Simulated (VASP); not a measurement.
Wanted: the native input for a VASP 6.6.1 run.

| Property | Result |
| --- | --- |
| Task | single point |
| Functional | PBEsol |
| Dispersion | D3(BJ) |
| Potentials or basis | VASP PAW PBE potentials, release 64 (C) |
| Cutoff | 520 eV |
| k mesh | 6 × 6 × 1 |
| Occupations | gaussian, width 0.04 eV |
| Spin | no spin polarisation |
| Dipole correction | yes |
| Further INCAR settings | ALGO = Normal; EDIFF = 1e-06; NBANDS = 41; NELMDL = -8 |

The structure of C lies in POSCAR:

```
C
1.0
    6.1459256287      2.1290110897      0.0000000000
   -4.9167405030      4.2580221794      0.0000000000
    0.0000000000      0.0000000000     24.4447234371
C
14
Direct
    0.0490352600      0.3101866331      0.6810445581
    0.1898133669      0.7388486269      0.6810445581
    0.3333333333      0.1666666667      0.6718875663
    0.4759273904      0.5961702129      0.6728196835
    0.6202428225      0.0240726096      0.6728196835
    0.7611513731      0.4509647400      0.6810445581
    0.9038297871      0.8797571775      0.6728196835
    0.0951852461      0.1210588159      0.6744774918
    0.2371810714      0.5473222530      0.6784995381
    0.3789411841      0.9741264302      0.6744774918
    0.5258735698      0.4048147539      0.6744774918
    0.6666666667      0.8333333333      0.6770270794
    0.8101411817      0.2628189286      0.6784995381
    0.9526777470      0.6898588183      0.6784995381
```

These files were run (other wordings do the same):

INCAR

```
SYSTEM = C
PREC = Accurate
ENCUT = 520
EDIFF = 1E-6
ISMEAR = 0
SIGMA = 0.04
LREAL = .False.
LASPH = .True.
NELM = 120
ALGO = Normal
ISIF = 2
LWAVE = .False.
LCHARG = .False.
LDIPOL = .True.
IDIPOL = 3
DIPOL = 0.5 0.5 0.676
GGA = PS
IVDW = 12
NBANDS = 41
GGA_COMPAT = .False.
NELMDL = -8
```

KPOINTS

```
regular mesh
0
Gamma
  6 6 1
  0 0 0
```

Potentials or basis: VASP PAW PBE potentials, release 64 (C).

The run is started by

```sh
$ cat potpaw_PBE.64/C/POTCAR > POTCAR
$ mpirun -np 1 vasp_std > vasp.out
```

It gave:

```
Largest force              : 1.718 eV/Å
Dispersion energy per atom : -0.049 eV
```

Caveat: the PAW data sets were made with another functional, which shifts forces and pressure a little.

Run time: 17 min on 1 thread of Oxide Virtual Turin-like Processor, on a shared host, peak memory 0.86 GiB.
